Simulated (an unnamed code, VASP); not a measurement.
Two plane-wave programs on Ga2O3

```
CELL_PARAMETERS angstrom
2.52872 1.45996 4.54104
-2.52872 1.45996 4.54104
0.00000 -2.91992 4.54104
ATOMIC_POSITIONS crystal
Ga 0.33362 0.35646 0.36481
Ga 0.12189 0.14472 0.15308
Ga 0.62189 0.64472 0.65308
Ga 0.83362 0.85646 0.86481
O 0.55317 0.94683 0.25000
O 0.25000 0.55317 0.94683
O 0.94683 0.25000 0.55317
O 0.44683 0.05317 0.75000
O 0.75000 0.44683 0.05317
O 0.05317 0.75000 0.44683
```

Change from the starting cell: all Ga atoms moved -0.100 Å, as atom 1 along Cartesian [1 1 1].

Alike in both runs: task single point; functional PBE; k mesh 6 × 6 × 6; occupations gaussian, width 0.05 eV; no spin polarisation.

```csv
,VASP,unnamed code
version,VASP 6.6.1,unnamed code
potentials or method,"VASP PAW PBE potentials, release 64 (Ga_d, O)","scalar-relativistic, plane waves, PAW"
plane-wave cutoff (eV),520,420
valence electrons in the cell,88,88
```

|  | VASP | unnamed code | unnamed code less VASP |
| --- | --- | --- | --- |
| gap on the k mesh at the Fermi level (eV) | 2.37 | 2.38 | +0.009 |
| least direct gap on the mesh (eV) | 2.58 | 2.58 | +0.008 |
| pressure (GPa) | 1.9 | 1.1 | -0.80 |
| traceless stress, the component that is largest in VASP (GPa) | 0.66 | 0.67 | +0.013 |
| rms of the force components (eV/Å) | 0.421 | 0.416 | -0.0050 |

Atom by atom the forces differ by 0.008 eV/Å (rms over components).

How long it took:

|  | VASP | unnamed code |
| --- | --- | --- |
| wall time | not given | 51 s |
| run on | 1 core | 2 threads |
| processor | Intel Xeon Platinum 8259CL (Skylake/Cascade Lake) | Intel Xeon at 2.5 GHz (Skylake/Cascade Lake) |
| launch command | `mpirun -np 1 vasp_std > vasp.out` | `dft run input.yaml --threads 2 --pin off --max-ram 5120MiB --backend cpu --events-out ev --progress --plain --runs-dir out` |

Each run was timed once on a shared host, so it is rough. A time includes anything else that the run computed. The unnamed code was a development build.
